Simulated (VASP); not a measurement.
# Co (P6_3/mmc) in VASP: notebook

Runs on Co. Level: PBEsol. Tasks: single point.

Everything below comes from runs of VASP 6.6.1. Logs are shortened: lines on timing, memory, paths and dates and some standing lists are left out, and cuts for length are marked.

## (1) The cell of the first run

Symmetry: P6_3/mmc, No. 194, hexagonal system. Conventional cell: a = 2.507 Å, b = 2.507 Å, c = 4.070 Å, α = 90.00°, β = 90.00°, γ = 120.00°. Co (site symmetry -6m2) has 12 Co at 2.50 to 2.51 Å within 3.3 Å.

## (2) Single point, PBEsol

File INCAR:

```
SYSTEM = Co
ALGO = Normal
EDIFF = 1E-7
ENCUT = 520
GGA = PS
ISIF = 2
ISMEAR = -1
LASPH = .TRUE.
LCHARG = .FALSE.
LREAL = .FALSE.
LWAVE = .FALSE.
NBANDS = 16
NELM = 60
PREC = Accurate
SIGMA = 0.1
```

File KPOINTS:

```
k-points
0
G
  15 15 8
  0 0 0
```

File POSCAR:

```
Co
1.0
    2.5074000000      0.0000000000      0.0000000000
   -1.2537000000      2.1714720000      0.0000000000
    0.0000000000      0.0000000000      4.0699000000
Co
2
Direct
    0.3333333333      0.6666666667      0.2500000000
    0.6666666667      0.3333333333      0.7500000000
```

Potentials or basis: VASP PAW PBE potentials, release 64 (Co).

The run is started by

```
$ cat potpaw_PBE.64/Co/POTCAR > POTCAR
$ mpirun -np 1 vasp_std > vasp.out
```

OUTCAR:

```text
SYSTEM = Co
   EDIFF = 1E-7
   ENCUT = 520
   GGA = PS
   ISIF = 2
   ISMEAR = -1
   LASPH = .TRUE.
   LREAL = .FALSE.
   NELM = 60
   PREC = Accurate

 ion  position               nearest neighbor table
   1  0.333  0.667  0.250-   2 2.50   2 2.50   2 2.50   2 2.50   2 2.50   2 2.50
   2  0.667  0.333  0.750-   1 2.50   1 2.50   1 2.50   1 2.50   1 2.50   1 2.50

  LATTYP: Found a hexagonal cell.
 ALAT       =     2.5074000000
 C/A-ratio  =     1.6231554598

  Lattice vectors:

 A1 = (   2.5074000000,   0.0000000000,   0.0000000000)
 A2 = (  -1.2537000000,   2.1714720000,   0.0000000000)
 A3 = (   0.0000000000,   0.0000000000,   4.0699000000)

Analysis of symmetry for initial positions (statically):
=====================================================================
 Subroutine PRICEL returns:
 Original cell was already a primitive cell.

 Routine SETGRP: Setting up the symmetry group for a
 hexagonal supercell.

 Subroutine GETGRP returns: Found 24 space group operations
 (whereof 12 operations were pure point group operations)
 out of a pool of 24 trial point group operations.

The static configuration has the point symmetry D_3d.
 The point group associated with its full space group is D_6h.

Analysis of symmetry for dynamics (positions and initial velocities):
=====================================================================
 Subroutine PRICEL returns:
 Original cell was already a primitive cell.

 Routine SETGRP: Setting up the symmetry group for a
 hexagonal supercell.

 Subroutine GETGRP returns: Found 24 space group operations
 (whereof 12 operations were pure point group operations)
 out of a pool of 24 trial point group operations.

The dynamic configuration has the point symmetry D_3d.
 The point group associated with its full space group is D_6h.

 Subroutine INISYM returns: Found 24 space group operations
 (whereof 12 operations are pure point group operations),
 and found     1 'primitive' translations

----------------------------------------------------------------------------------------

                                     Primitive cell

  volume of cell :      22.1596

  direct lattice vectors                    reciprocal lattice vectors
     2.507400000  0.000000000  0.000000000     0.398819494  0.230258553  0.000000000
    -1.253700000  2.171472000  0.000000000     0.000000000  0.460517105  0.000000000
[... 78 lines left out ...]
   ICHARG =      2    charge: 1-file 2-atom 10-const
   ISPIN  =      1    spin polarized calculation?
   LNONCOLLINEAR =      F non collinear calculations
   LSORBIT =      F    spin-orbit coupling
   LASPH  =      T    aspherical Exc in radial PAW
   ENCUT  =  520.0 eV  38.22 Ry    6.18 a.u.   4.66  4.66  7.57*2*pi/ulx,y,z
   NELM   =     60;   NELMIN=  2; NELMDL= -5     # of ELM steps
   EDIFF  = 0.1E-06   stopping-criterion for ELM
   LREAL  =      F    real-space projection
   EDIFFG = 0.1E-05   stopping-criterion for IOM
   NSW    =      0    number of steps for IOM
   IBRION =     -1    ionic relax: 0-MD 1-quasi-New 2-CG
   NFREE  =      0    steps in history (QN), initial steepest desc. (CG)
   ISIF   =      2    stress and relaxation
   ISYM   =      2    0-nonsym 1-usesym 2-fastsym
   POTIM  = 0.5000    time-step for ionic-motion
   TEBEG  =    0.0;   TEEND  =   0.0 temperature during run
   PSTRESS=    0.0 pullay stress
   NELECT =      18.0000    total number of electrons
   NUPDOWN=      -1.0000    fix difference up-down
   EMIN   =  10.00;   EMAX   =-10.00  energy-range for DOS
   EFERMI =   0.00;   METHOD = LEGACY
   ISMEAR =    -1;   SIGMA  =   0.10  broadening in eV -4-tet -1-fermi 0-gaus
   EFERMI_NEDOS =   21; number of points for ismear=-14 and -15
   IALGO  =     38    algorithm
   IMIX   =      4    mixing-type and parameters
     AMIX     =   0.40;   BMIX     =  1.00
     AMIX_MAG =   1.60;   BMIX_MAG =  1.00
  volume/ion in A,a.u.               =      11.08        74.77
  Fermi-wavevector in a.u.,A,eV,Ry     =   1.527490  2.886538 31.745476  2.333227
  Thomas-Fermi vector in A             =   2.635379
   LORBIT       =      0    0 simple, 1 ext, 2 COOP (PROOUT), +10 PAW based schemes
   GGA     = PS    functional components
   LHFCALC =     F    Hartree Fock is set to
   AEXX    =    0.0000 exact exchange contribution
   IVDW    =     0    specifies the selected vdW correction
   LEPSILON=     F    determine dielectric tensor
   LRPA    =     F    only Hartree local field effects (RPA)
 non-spin polarized calculation
  energy-cutoff  :      520.00
  volume of cell :       22.16
 maximum number of plane-waves:       612
 NGX is ok and might be reduce to    20

 number of electron      18.0000002 magnetization

 Free energy of the ion-electron system (eV)
  ---------------------------------------------------
  ext. energy  EPLUGINS =         0.00000000
  ---------------------------------------------------
  free energy    TOTEN  =       -15.01796229 eV

  energy without entropy =      -14.82464023  energy(sigma->0) =      -14.92130126

 E-fermi :   9.6600     XC(G=0): -13.4721

 val. band max:        9.6596778418   @ k =   0.4000   0.2000   0.1250
 cond. band min:       9.6616491310   @ k =   0.3333   0.0667   0.1250
 fundamental gap:      0.0019712892
 Fermi energy:         9.6599718448

 k-point     1 :       0.0000    0.0000    0.0000
  band No.  band energies     occupation
      1       0.9440      2.00000
      2       5.1608      2.00000
      3       7.9070      2.00000
      4       7.9671      2.00000
      5       7.9671      2.00000
      6       8.2876      2.00000
[... 433 lines left out ...]
      3       6.1693      2.00000
      4       7.0145      2.00000
      5       7.6420      2.00000
      6       7.8284      2.00000
[... 8 lines left out ...]
     15      20.9879      0.00000
     16      22.9953      0.00000

 [... further k-points ...]
[... 5 lines left out ...]
  --------------------------------------------------------------------------------------
  -------------------------------------------------------------------------------------
  Total       -3.2551026     -3.2551023     -3.5750947     -0.0000000      0.0000000      0.0000000
  in kB     -235.3497096   -235.3496885   -258.4857128     -0.0000000      0.0000000      0.0000000
  external PRESSURE =    -243.0617036 kB  Pullay stress =       0.0000000 kB

 VOLUME and BASIS-vectors are now :
 -----------------------------------------------------------------------------
  energy-cutoff  :      520.00
  volume of cell :       22.16
      direct lattice vectors                 reciprocal lattice vectors
     2.507400000  0.000000000  0.000000000     0.398819494  0.230258553  0.000000000
    -1.253700000  2.171472000  0.000000000     0.000000000  0.460517105  0.000000000
     0.000000000  0.000000000  4.069900000     0.000000000  0.000000000  0.245706283

 POSITION                                       TOTAL-FORCE (eV/Angst)
 -----------------------------------------------------------------------------------
     -0.00000      1.44765      1.01747         0.000000      0.000000      0.000000
      1.25370      0.72382      3.05242         0.000000      0.000000      0.000000
 -----------------------------------------------------------------------------------
    total drift:                                0.000000     -0.000000     -0.000000

  FREE ENERGIE OF THE ION-ELECTRON SYSTEM (eV)
  ---------------------------------------------------
  free  energy   TOTEN  =       -15.0179622920 eV

  energy  without entropy=      -14.8246402310  energy(sigma->0) =      -14.92130126
```

stdout:

```text
POSCAR found type information on POSCAR Co
 POSCAR found :  1 types and       2 ions
 scaLAPACK will be used
 -----------------------------------------------------------------------------
|                                                                             |
|                                                                             |
|     You enforced a specific xc type in the INCAR file but a different       |
|     I HOPE YOU KNOW WHAT YOU ARE DOING!                                     |
|                                                                             |
 -----------------------------------------------------------------------------

 LDA part: xc-table for (Slater+PW92), standard interpolation
 POSCAR, INCAR and KPOINTS ok, starting setup
 FFT: planning ... GRIDC
 FFT: planning ... GRID_SOFT
 FFT: planning ... GRID
 WAVECAR not read
 entering main loop
```

It took 18 s on 1 thread of Intel Xeon 6975P-C (Granite Rapids), shared host; peak memory 0.16 GiB.

Results:

```yaml
Free_energy: -15.0180 eV
Pressure: -24.3 GPa
Band_gap_on_the_k_mesh: zero (bands 9 and 10 overlap by 1.39 eV)
```

Stress tensor (GPa, compression positive):
```
-23.53   0.00   0.00
  0.00 -23.53   0.00
  0.00   0.00 -25.85
```

Caveat: the cell stands under tension; the PAW data sets were made with another functional, which shifts forces and pressure a little; the run has no spin polarisation.

## (3) Single point, PBEsol, collinear spin, ferromagnetic start

File INCAR:

```
ALGO     = Normal         # electronic algorithm
EDIFF    = 1E-6           # SCF threshold, eV
ENCUT    = 520            # plane-wave cutoff, eV
GGA      = PS             # functional
ISIF     = 2              # what is computed and relaxed
ISMEAR   = -1             # smearing method
ISPIN    = 2              # spin polarisation
LASPH    = T              # aspherical terms in the spheres
LCHARG   = T              # write CHGCAR
LELF     = T              # ELF
LMAXMIX  = 4              # l up to which the mixer works
LORBIT   = 11             # projections on sites
LREAL    = F              # projectors in reciprocal space
LVHAR    = T            
LWAVE    = F              # write WAVECAR
MAGMOM   = 2.5 2.5        # initial moments
NBANDS   = 20             # bands
NELM     = 150            # most SCF steps
PREC     = Accurate       # precision mode
SIGMA    = 0.1            # smearing width, eV
```

File KPOINTS:

```
k-points
0
Gamma
  15 15 8
```

POSCAR is that of step 2.

Potentials or basis: VASP PAW PBE potentials, release 64 (Co).

The run is started by

```
$ cat potpaw_PBE.64/Co/POTCAR > POTCAR
$ mpirun -np 1 vasp_std > vasp.out
```

Run time: 47 s. Hardware: 1 thread of Intel Xeon 6975P-C (Granite Rapids), shared host; peak memory 0.2 GiB.

Results (log left out):

```yaml
Free_energy: -15.4332 eV
Pressure: -14.1 GPa
Net_moment: 3.25 μB per cell
Site_moments: Co +1.64 μB
Valence_electrons_inside_the_program's_atomic_spheres: Co 8.23
```

Stress tensor (GPa, compression positive):
```
-13.79   0.00   0.00
  0.00 -13.79   0.00
  0.00   0.00 -14.58
```

Levels at points of the mesh, in eV from the Fermi level:
Spin up:
```
           k point  band 8  band 9  band 10  band 11  band 12  band 13  band 14  band 15
(0.00, 0.00, 0.00)   -1.90   -1.90    -0.84    -0.84    -0.17     6.09    21.78    24.16
(0.00, 0.00, 0.50)   -2.61   -1.14    -1.14    -1.14    -1.14    14.63    14.63    22.49
```
Spin down:
```csv
k point,band 4,band 5,band 6,band 7,band 8,band 9,band 10,band 11
"(0.00, 0.00, 0.00)",-0.92,-0.92,-0.57,-0.57,-0.16,-0.14,-0.14,1.03
"(0.00, 0.00, 0.50)",-1.50,-0.98,-0.98,-0.98,-0.98,0.70,0.70,0.70
```

Caveat: the cell stands under tension; the PAW data sets were made with another functional, which shifts forces and pressure a little.

## (4) Single point, PBEsol, collinear spin, antiferromagnetic start

File INCAR:

```
ALGO     = Normal         # electronic algorithm
EDIFF    = 1E-7           # SCF threshold, eV
ENCUT    = 520            # plane-wave cutoff, eV
GGA      = PS             # functional
ISIF     = 2              # what is computed and relaxed
ISMEAR   = -1             # smearing method
ISPIN    = 2              # spin polarisation
LASPH    = T              # aspherical terms in the spheres
LCHARG   = F              # write CHGCAR
LMAXMIX  = 4              # l up to which the mixer works
LORBIT   = 11             # projections on sites
LREAL    = F              # projectors in reciprocal space
LWAVE    = F              # write WAVECAR
MAGMOM   = 2.5 -2.5       # initial moments
NBANDS   = 20             # bands
NELM     = 150            # most SCF steps
PREC     = Accurate       # precision mode
SIGMA    = 0.1            # smearing width, eV
```

KPOINTS is that of step 3.

POSCAR is that of step 3.

Potentials or basis: VASP PAW PBE potentials, release 64 (Co).

The run is started by

```
$ cat potpaw_PBE.64/Co/POTCAR > POTCAR
$ mpirun -np 1 vasp_std > vasp.out
```

OUTCAR:

```text
EDIFF = 1E-7
   ENCUT = 520
   GGA = PS
   ISIF = 2
   ISMEAR = -1
   ISPIN = 2
   LASPH = T
   LORBIT = 11
   LREAL = F
   NELM = 150
   PREC = Accurate

 ion  position               nearest neighbor table
   1  0.333  0.667  0.250-   2 2.50   2 2.50   2 2.50   2 2.50   2 2.50   2 2.50
   2  0.667  0.333  0.750-   1 2.50   1 2.50   1 2.50   1 2.50   1 2.50   1 2.50

  LATTYP: Found a hexagonal cell.
 ALAT       =     2.5074000000
 C/A-ratio  =     1.6231554598

  Lattice vectors:

 A1 = (   2.5074000000,   0.0000000000,   0.0000000000)
 A2 = (  -1.2537000000,   2.1714720000,   0.0000000000)
 A3 = (   0.0000000000,   0.0000000000,   4.0699000000)

Analysis of symmetry for initial positions (statically):
=====================================================================
 Subroutine PRICEL returns:
 Original cell was already a primitive cell.

 Routine SETGRP: Setting up the symmetry group for a
 hexagonal supercell.

 Subroutine GETGRP returns: Found 24 space group operations
 (whereof 12 operations were pure point group operations)
[... 747 lines left out ...]

 k-point     1 :       0.0000    0.0000    0.0000
  band No.  band energies     occupation
      1       0.9471      1.00000
      2       5.1422      1.00000
      3       7.7167      1.00000
      4       7.7167      1.00000
      5       7.9329      1.00000
      6       8.5053      1.00000
[... 541 lines left out ...]
     19      28.9279      0.00000
     20      38.2668      0.00000

 [... further k-points ...]
[... 5 lines left out ...]
  --------------------------------------------------------------------------------------
  -------------------------------------------------------------------------------------
  Total       -2.8466865     -2.8466862     -2.8825570      0.0000000      0.0000000      0.0000000
  in kB     -205.8204995   -205.8204811   -208.4140017      0.0000000      0.0000000      0.0000000
  external PRESSURE =    -206.6849941 kB  Pullay stress =       0.0000000 kB

 VOLUME and BASIS-vectors are now :
 -----------------------------------------------------------------------------
  energy-cutoff  :      520.00
  volume of cell :       22.16
      direct lattice vectors                 reciprocal lattice vectors
     2.507400000  0.000000000  0.000000000     0.398819494  0.230258553  0.000000000
    -1.253700000  2.171472000  0.000000000     0.000000000  0.460517105  0.000000000
     0.000000000  0.000000000  4.069900000     0.000000000  0.000000000  0.245706283

 POSITION                                       TOTAL-FORCE (eV/Angst)
 -----------------------------------------------------------------------------------
     -0.00000      1.44765      1.01747        -0.000000      0.000000      0.000000
      1.25370      0.72382      3.05242         0.000000      0.000000      0.000000
 -----------------------------------------------------------------------------------
    total drift:                                0.000000     -0.000000     -0.000000

  FREE ENERGIE OF THE ION-ELECTRON SYSTEM (eV)
  ---------------------------------------------------
  free  energy   TOTEN  =       -15.0285608652 eV

  energy  without entropy=      -14.8520949833  energy(sigma->0) =      -14.94032792

 total charge

# of ion       s       p       d       tot
------------------------------------------
    1        0.475   0.503   7.251   8.230
    2        0.475   0.503   7.251   8.230
--------------------------------------------------
tot          0.950   1.006  14.502  16.459

 magnetization (x)

# of ion       s       p       d       tot
------------------------------------------
    1        0.000   0.005   0.851   0.856
    2       -0.000  -0.005  -0.851  -0.856
--------------------------------------------------
tot          0.000   0.000   0.000   0.000
```

stdout:

```text
POSCAR found type information on POSCAR Co
 POSCAR found :  1 types and       2 ions
 scaLAPACK will be used
 -----------------------------------------------------------------------------
|                                                                             |
|                                                                             |
|     You enforced a specific xc type in the INCAR file but a different       |
|     I HOPE YOU KNOW WHAT YOU ARE DOING!                                     |
|                                                                             |
 -----------------------------------------------------------------------------

 LDA part: xc-table for (Slater+PW92), standard interpolation
 POSCAR, INCAR and KPOINTS ok, starting setup
 FFT: planning ... GRIDC
 FFT: planning ... GRID_SOFT
 FFT: planning ... GRID
 WAVECAR not read
 entering main loop
```

It took 62 s on 1 thread of Intel Xeon 6975P-C (Granite Rapids), shared host; peak memory 0.2 GiB.

Results:

```
Free energy                                           : -15.0286 eV
Pressure                                              : -20.7 GPa
Band gap on the k mesh                                : zero (filled and empty bands overlap)
Net moment                                            : 0.00 μB per cell
Site moments                                          : Co +0.86, -0.86 μB
Valence electrons inside the program's atomic spheres : Co 8.23
```

Levels at points of the mesh, in eV from the Fermi level:
Spin up:
| k point | band 6 | band 7 | band 8 | band 9 | band 10 | band 11 | band 12 | band 13 |
| --- | --- | --- | --- | --- | --- | --- | --- | --- |
| (0.00, 0.00, 0.00) | -1.22 | -1.22 | -1.09 | -1.09 | -0.14 | 0.22 | 0.22 | 6.60 |
| (0.00, 0.00, 0.50) | -1.90 | -1.60 | -1.60 | -0.46 | -0.46 | 0.11 | 0.11 | 14.82 |
Spin down:
```
           k point  band 7  band 8  band 9  band 10  band 11  band 12
(0.00, 0.00, 0.00)   -1.22   -1.09   -1.09    -0.14     0.22     0.22
(0.00, 0.00, 0.50)   -1.60   -1.60   -0.46    -0.46     0.11     0.11
```

Caveat: the cell stands under tension; the antiferromagnetic order is the one typed at the start, and another may lie lower; the PAW data sets were made with another functional, which shifts forces and pressure a little.

## (5) Summary

```tsv
spin	gap on the mesh (eV)	pressure (GPa)	moment (μB)
off	none	-24.3	-
collinear, ferromagnetic start	none	-14.1	3.25
collinear, antiferromagnetic start	none	-20.7	0.00
```

Alike in all rows: task single point; level PBEsol; potentials or basis VASP PAW PBE potentials, release 64 (Co); cell as given; k mesh 15 × 15 × 8; cutoff (eV) 520; smearing fermi-dirac 0.1 eV.

Caveats: the cell stands under tension; the PAW data sets were made with another functional, which shifts forces and pressure a little; the antiferromagnetic order is the one typed at the start, and another may lie lower (at least some runs).

Total energies depend on the potentials used, so only differences within one code and one set of settings carry meaning.
